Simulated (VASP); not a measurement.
# Si16B (a cell with a defect) in VASP: single point with PBE+D3(BJ)

Aim: the single point of Si16B (a cell with a defect) with PBE+D3(BJ).

Everything below comes from runs of VASP 6.6.1. Logs are shortened: lines on timing, memory, paths and dates and some standing lists are left out, and cuts for length are marked.

### 1 The cell of the first run

The cell holds a defect, 17 atoms: a = 7.675 Å, b = 7.675 Å, c = 7.675 Å, α = 60.00°, β = 60.00°, γ = 60.00°.

### 2 Single point, PBE+D3(BJ), collinear spin

INCAR

```
SYSTEM = Si16B
PREC = Accurate ; ENCUT = 520
EDIFF = 1E-6 ; ISMEAR = -1
SIGMA = 0.05 ; LREAL = Auto
LASPH = .TRUE. ; NELM = 150
ALGO = Normal ; ISIF = 2
LWAVE = .FALSE. ; LCHARG = .FALSE.
ISPIN = 2 ; MAGMOM = 0 0 0 0 0 0 0 0 0 0 0 0 0 0 0 0 1
LORBIT = 11 ; GGA = PE
IVDW = 12 ; NBANDS = 52
```

KPOINTS

```
Automatic mesh
0
G
  2 2 2
  0 0 0
```

POSCAR

```
Si16B
1.0
    0.0000000000      5.4271200000      5.4271200000
    5.4271200000      0.0000000000      5.4271200000
    5.4271200000      5.4271200000      0.0000000000
Si B
16 1
Direct
    0.3741431002      0.3812085720      0.3700969618
    0.2429226180      0.2456168552      0.2650029651
    0.3759607035      0.3709781542      0.8857230456
    0.2415919783      0.2633576798      0.7443886439
    0.3747915289      0.8738503601      0.3684028539
    0.2427538043      0.7551905726      0.2454865871
    0.3791826753      0.8740213164      0.8737410984
    0.2415272199      0.7546081821      0.7423753459
    0.8708160203      0.3769062376      0.3755500231
    0.7468233406      0.2559689676      0.2471244082
    0.8679641872      0.3811739337      0.8738291424
    0.7517546190      0.2502985961      0.7482788321
    0.8684139908      0.8819458365      0.3672618972
    0.7471884979      0.7500804211      0.2464088951
    0.8680813471      0.8777461706      0.8734622750
    0.7499330793      0.7546368726      0.7413158376
    0.1925786896      0.0753264719      0.6629076876
```

Potentials or basis: VASP PAW PBE potentials, release 64 (Si, B).

On the command line:

```sh
cat potpaw_PBE.64/Si/POTCAR potpaw_PBE.64/B/POTCAR > POTCAR
mpirun -np 1 vasp_std > vasp.out
```

OUTCAR:

```text
SYSTEM = Si16B
   PREC = Accurate
   ENCUT = 520
   EDIFF = 1E-6
   ISMEAR = -1
   LREAL = Auto
   LASPH = .TRUE.
   NELM = 150
   ISIF = 2
   ISPIN = 2
   LORBIT = 11
   GGA = PE
   IVDW = 12
 IVDW          = 12

 ion  position               nearest neighbor table
   1  0.374  0.381  0.370-   2 2.33  10 2.34   6 2.34   4 2.35
   2  0.243  0.246  0.265-   9 2.33   5 2.33   1 2.33   3 2.38  17 2.55
   3  0.376  0.371  0.886-  12 2.36   2 2.38   4 2.41   8 2.41
   4  0.242  0.263  0.744-  17 2.07  11 2.34   1 2.35   3 2.41   7 2.44
   5  0.375  0.874  0.368-  14 2.33   2 2.33   6 2.34   8 2.34
   6  0.243  0.755  0.245-   7 2.33   5 2.34   1 2.34  13 2.35
   7  0.379  0.874  0.874-  17 2.16  16 2.32   6 2.33   8 2.44   4 2.44
   8  0.242  0.755  0.742-  17 2.09  15 2.34   5 2.34   3 2.41   7 2.44
   9  0.871  0.377  0.376-   2 2.33  12 2.34  14 2.34  10 2.34
  10  0.747  0.256  0.247-   1 2.34  11 2.34   9 2.34  13 2.34
  11  0.868  0.381  0.874-  12 2.34  10 2.34  16 2.34   4 2.34
  12  0.752  0.250  0.748-  15 2.34  11 2.34   9 2.34   3 2.36
  13  0.868  0.882  0.367-  14 2.34  10 2.34  16 2.34   6 2.35
  14  0.747  0.750  0.246-   5 2.33  15 2.34   9 2.34  13 2.34
  15  0.868  0.878  0.873-  12 2.34  14 2.34  16 2.34   8 2.34
  16  0.750  0.755  0.741-   7 2.32  15 2.34  11 2.34  13 2.34
  17  0.193  0.075  0.663-   4 2.07   8 2.09   7 2.16   2 2.55

  LATTYP: Found a face centered cubic cell.
 ALAT       =    10.8542400000

  Lattice vectors:

 A1 = (   0.0000000000,   5.4271200000,   5.4271200000)
 A2 = (   5.4271200000,   0.0000000000,   5.4271200000)
 A3 = (   5.4271200000,   5.4271200000,   0.0000000000)

Analysis of symmetry for initial positions (statically):
=====================================================================
 Subroutine PRICEL returns:
 Original cell was already a primitive cell.

 Routine SETGRP: Setting up the symmetry group for a
 face centered cubic supercell.

 Subroutine GETGRP returns: Found  1 space group operations
 (whereof  1 operations were pure point group operations)
 out of a pool of 48 trial point group operations.

The static configuration has the point symmetry C_1 .

Analysis of symmetry for dynamics (positions and initial velocities):
=====================================================================
 Subroutine PRICEL returns:
 Original cell was already a primitive cell.

 Routine SETGRP: Setting up the symmetry group for a
 face centered cubic supercell.

 Subroutine GETGRP returns: Found  1 space group operations
 (whereof  1 operations were pure point group operations)
 out of a pool of 48 trial point group operations.

The dynamic configuration has the point symmetry C_1 .

Analysis of structural, dynamic, and magnetic symmetry:
=====================================================================
 Subroutine PRICEL returns:
 Original cell was already a primitive cell.

 Routine SETGRP: Setting up the symmetry group for a
 face centered cubic supercell.

 Subroutine GETGRP returns: Found  1 space group operations
 (whereof  1 operations were pure point group operations)
 out of a pool of 48 trial point group operations.

The overall configuration has the point symmetry C_1 .

 Subroutine INISYM returns: Found  1 space group operations
 (whereof  1 operations are pure point group operations),
 and found     1 'primitive' translations

----------------------------------------------------------------------------------------

                                     Primitive cell

  volume of cell :     319.6968

  direct lattice vectors                    reciprocal lattice vectors
     0.000000000  5.427120000  5.427120000    -0.092129896  0.092129896  0.092129896
     5.427120000  0.000000000  5.427120000     0.092129896 -0.092129896  0.092129896
     5.427120000  5.427120000  0.000000000     0.092129896  0.092129896 -0.092129896

  length of vectors
     7.675106709  7.675106709  7.675106709     0.159573660  0.159573660  0.159573660

  position of ions in fractional coordinates (direct lattice)
     0.374143100  0.381208572  0.370096962
     0.242922618  0.245616855  0.265002965
     0.375960703  0.370978154  0.885723046
     0.241591978  0.263357680  0.744388644
     0.374791529  0.873850360  0.368402854
     0.242753804  0.755190573  0.245486587
[... 9 lines left out ...]
     0.749933079  0.754636873  0.741315838
     0.192578690  0.075326472  0.662907688

[... 64 lines left out ...]
 SYSTEM =  Si16B
   PREC   = accura    normal or accurate (medium, high low for compatibility)
   ISTART =      0    job   : 0-new  1-cont  2-samecut
   ICHARG =      2    charge: 1-file 2-atom 10-const
   ISPIN  =      2    spin polarized calculation?
   LNONCOLLINEAR =      F non collinear calculations
   LSORBIT =      F    spin-orbit coupling
   LASPH  =      T    aspherical Exc in radial PAW
   ENCUT  =  520.0 eV  38.22 Ry    6.18 a.u.  14.27 14.27 14.27*2*pi/ulx,y,z
   NELM   =    150;   NELMIN=  2; NELMDL= -5     # of ELM steps
   EDIFF  = 0.1E-05   stopping-criterion for ELM
   LREAL  =      T    real-space projection
   EDIFFG = 0.1E-04   stopping-criterion for IOM
   NSW    =      0    number of steps for IOM
   IBRION =     -1    ionic relax: 0-MD 1-quasi-New 2-CG
   NFREE  =      0    steps in history (QN), initial steepest desc. (CG)
   ISIF   =      2    stress and relaxation
   ISYM   =      2    0-nonsym 1-usesym 2-fastsym
   POTIM  = 0.5000    time-step for ionic-motion
   TEBEG  =    0.0;   TEEND  =   0.0 temperature during run
   PSTRESS=    0.0 pullay stress
   NELECT =      67.0000    total number of electrons
   NUPDOWN=      -1.0000    fix difference up-down
   EMIN   =  10.00;   EMAX   =-10.00  energy-range for DOS
   EFERMI =   0.00;   METHOD = LEGACY
   ISMEAR =    -1;   SIGMA  =   0.05  broadening in eV -4-tet -1-fermi 0-gaus
   EFERMI_NEDOS =   21; number of points for ismear=-14 and -15
   IALGO  =     38    algorithm
   IMIX   =      4    mixing-type and parameters
     AMIX     =   0.40;   BMIX     =  1.00
     AMIX_MAG =   1.60;   BMIX_MAG =  1.00
  volume/ion in A,a.u.               =      18.81       126.91
  Fermi-wavevector in a.u.,A,eV,Ry     =   0.972420  1.837606 12.865666  0.945600
  Thomas-Fermi vector in A             =   2.102717
   LORBIT       =     11    0 simple, 1 ext, 2 COOP (PROOUT), +10 PAW based schemes
   GGA     = PE    functional components
   LHFCALC =     F    Hartree Fock is set to
   AEXX    =    0.0000 exact exchange contribution
   IVDW    =    12    specifies the selected vdW correction
   LEPSILON=     F    determine dielectric tensor
   LRPA    =     F    only Hartree local field effects (RPA)
 spin polarized calculation
  energy-cutoff  :      520.00
  volume of cell :      319.70
 maximum number of plane-waves:      8646
 NGX is ok and might be reduce to    60

 number of electron      67.0000000 magnetization      -0.0001173

 number of electron      67.0000000 magnetization       0.0000009

 Free energy of the ion-electron system (eV)
  ---------------------------------------------------
  ext. energy  EPLUGINS =         0.00000000
  ---------------------------------------------------
  free energy    TOTEN  =       -88.68627629 eV

  energy without entropy =      -88.65752988  energy(sigma->0) =      -88.67190308

 E-fermi :   6.4332     XC(G=0):  -9.5762

 val. band max:        6.2506311888   @ k =   0.0000   0.5000   0.0000
 cond. band min:       6.4450393644   @ k =   0.5000   0.5000   0.0000
 fundamental gap:      0.1944081757
 Fermi energy:         6.4332181353

 spin component 1

 k-point     1 :       0.0000    0.0000    0.0000
  band No.  band energies     occupation
      1      -6.3263      1.00000
      2      -4.2502      1.00000
      3      -3.9051      1.00000
      4      -3.7243      1.00000
      5      -3.6290      1.00000
      6      -2.5094      1.00000
[... 373 lines left out ...]
     44      10.2239      0.00000
     45      10.2413      0.00000
 Fermi energy:         6.4332181353

 spin component 2

 k-point     1 :       0.0000    0.0000    0.0000
  band No.  band energies     occupation
      1      -6.3263      1.00000
      2      -4.2502      1.00000
      3      -3.9051      1.00000
      4      -3.7243      1.00000
      5      -3.6290      1.00000
      6      -2.5094      1.00000
[... 373 lines left out ...]
     44      10.2239      0.00000
     45      10.2413      0.00000
 [bands above 45 left out]

------------------------ aborting loop because EDIFF is reached ----------------------------------------

 Edisp (eV)   -5.35121

 E8    (eV) :    -2.2037

  FORCE on cell =-STRESS in cart. coord.  units (eV):
  Direction    XX          YY          ZZ          XY          YZ          ZX
  --------------------------------------------------------------------------------------
  -------------------------------------------------------------------------------------
  Total       0.76014     2.94384     0.69607    -0.16208     0.33006    -1.44241
  in kB       3.80947    14.75322     3.48840    -0.81225     1.65411    -7.22872
  external pressure =        7.35 kB  Pullay stress =        0.00 kB

 VOLUME and BASIS-vectors are now :
 -----------------------------------------------------------------------------
  energy-cutoff  :      520.00
  volume of cell :      319.70
      direct lattice vectors                 reciprocal lattice vectors
     0.000000000  5.427120000  5.427120000    -0.092129896  0.092129896  0.092129896
     5.427120000  0.000000000  5.427120000     0.092129896 -0.092129896  0.092129896
     5.427120000  5.427120000  0.000000000     0.092129896  0.092129896 -0.092129896

 POSITION                                       TOTAL-FORCE (eV/Angst)
 -----------------------------------------------------------------------------------
      4.07743      4.03908      4.09938        -0.012255      0.005209     -0.021362
      2.77120      2.75657      2.65136        -0.023954     -0.046333      0.024379
      6.82027      6.84731      4.05373         0.003507      0.022061      0.001641
      5.46916      5.35104      2.74042         0.046979      0.019081      0.053934
      6.74186      4.03341      6.77653         0.042502      0.008619      0.000859
      5.43080      2.64974      5.41596        -0.004013     -0.023687      0.005871
[... 9 lines left out ...]
      8.11871      8.09319      8.16548         0.006271     -0.012950     -0.007463
      4.00649      4.64283      1.45395        -0.029431      0.016660     -0.066951
 -----------------------------------------------------------------------------------
    total drift:                               -0.001382      0.000610     -0.004812

  FREE ENERGIE OF THE ION-ELECTRON SYSTEM (eV)
  ---------------------------------------------------
  free  energy   TOTEN  =       -94.0374888371 eV

  energy  without entropy=      -94.0087424254  energy(sigma->0) =      -94.02311563

 total charge

# of ion       s       p       d       tot
------------------------------------------
    1        0.752   0.935   0.000   1.687
    2        0.741   0.943   0.000   1.684
    3        0.778   0.906   0.000   1.684
    4        0.742   0.937   0.000   1.679
    5        0.752   0.937   0.000   1.690
    6        0.752   0.950   0.000   1.701
[... 9 lines left out ...]
   16        0.747   0.957   0.000   1.704
   17        0.799   0.878   0.000   1.677
--------------------------------------------------
tot         12.762  15.981   0.000  28.743

 magnetization (x)

# of ion       s       p       d       tot
------------------------------------------
    1        0.000   0.000   0.000   0.000
    2        0.000  -0.000   0.000   0.000
    3       -0.000  -0.000   0.000  -0.000
    4        0.000  -0.000   0.000   0.000
    5        0.000   0.000   0.000   0.000
    6        0.000  -0.000   0.000  -0.000
[... 9 lines left out ...]
   16        0.000  -0.000   0.000  -0.000
   17       -0.000  -0.000   0.000  -0.000
--------------------------------------------------
tot          0.000  -0.000   0.000  -0.000
```

It took 9.1 min on 1 thread of Intel Xeon 8481C, shared host; peak memory 0.71 GiB.

What came out:

```
Free energy                                           : -94.0375 eV
Pressure                                              : 0.7 GPa
Largest force                                         : 0.075 eV/Å
Net moment                                            : 0.00 μB per cell
Valence electrons inside the program's atomic spheres : Si 1.69, 1.68, 1.70 (each value once); B 1.68
Dispersion energy per atom                            : -0.315 eV
```

Forces in eV/Å, atoms in the order of the input:
```
Si  -0.012  0.005 -0.021
Si  -0.024 -0.046  0.024
Si   0.004  0.022  0.002
Si   0.047  0.019  0.054
Si   0.043  0.009  0.001
Si  -0.004 -0.024  0.006
Si  -0.006  0.015 -0.007
Si  -0.006 -0.006  0.002
Si   0.003  0.021 -0.015
Si  -0.010 -0.007  0.003
Si  -0.005 -0.014 -0.019
Si  -0.013  0.020  0.017
Si   0.006  0.002  0.004
Si  -0.001 -0.005  0.008
Si   0.003 -0.014  0.015
Si   0.006 -0.013 -0.007
B   -0.029  0.017 -0.067
```

Levels at points of the mesh, in eV from the Fermi level:
Spin up:
```tsv
k point	band 31	band 32	band 33	band 34	band 35	band 36
(0.00, 0.00, 0.00)	-0.83	-0.56	-0.50	-0.25	0.15	0.16
(0.50, 0.00, 0.00)	-1.24	-1.20	-1.18	0.26	0.66	1.03
(0.00, 0.50, 0.00)	-1.22	-1.19	-0.98	-0.18	0.44	1.03
(0.00, 0.00, 0.50)	-1.23	-1.17	-1.12	0.13	0.49	1.02
(0.50, 0.50, 0.50)	-1.21	-1.18	-0.97	-0.21	0.44	1.02
(0.50, 0.50, 0.00)	-1.74	-1.72	-0.59	0.01	0.71	1.27
(0.00, 0.50, 0.50)	-1.74	-1.72	-0.59	0.01	0.70	1.27
(0.50, 0.00, 0.50)	-1.76	-1.75	-0.56	0.36	0.89	1.19
```
Spin down:
```tsv
k point	band 29	band 30	band 31	band 32	band 33	band 34	band 35	band 36	band 37	band 38
(0.00, 0.00, 0.00)	-1.58	-1.56	-0.83	-0.56	-0.50	-0.25	0.15	0.16	0.27	0.40
(0.50, 0.00, 0.00)	-1.47	-1.38	-1.24	-1.20	-1.18	0.26	0.66	1.03	1.10	1.12
(0.00, 0.50, 0.00)	-1.45	-1.32	-1.22	-1.19	-0.98	-0.18	0.44	1.03	1.10	1.18
(0.00, 0.00, 0.50)	-1.50	-1.32	-1.23	-1.17	-1.12	0.13	0.49	1.02	1.10	1.13
(0.50, 0.50, 0.50)	-1.45	-1.32	-1.21	-1.18	-0.97	-0.21	0.44	1.02	1.12	1.19
(0.50, 0.50, 0.00)	-2.01	-1.87	-1.74	-1.72	-0.59	0.01	0.71	1.27	1.40	1.67
(0.00, 0.50, 0.50)	-2.01	-1.86	-1.74	-1.72	-0.59	0.01	0.70	1.27	1.40	1.66
(0.50, 0.00, 0.50)	-1.93	-1.88	-1.76	-1.75	-0.56	0.36	0.89	1.19	1.26	1.36
```

Caveat: the k points lie up to 0.50 Å⁻¹ apart.
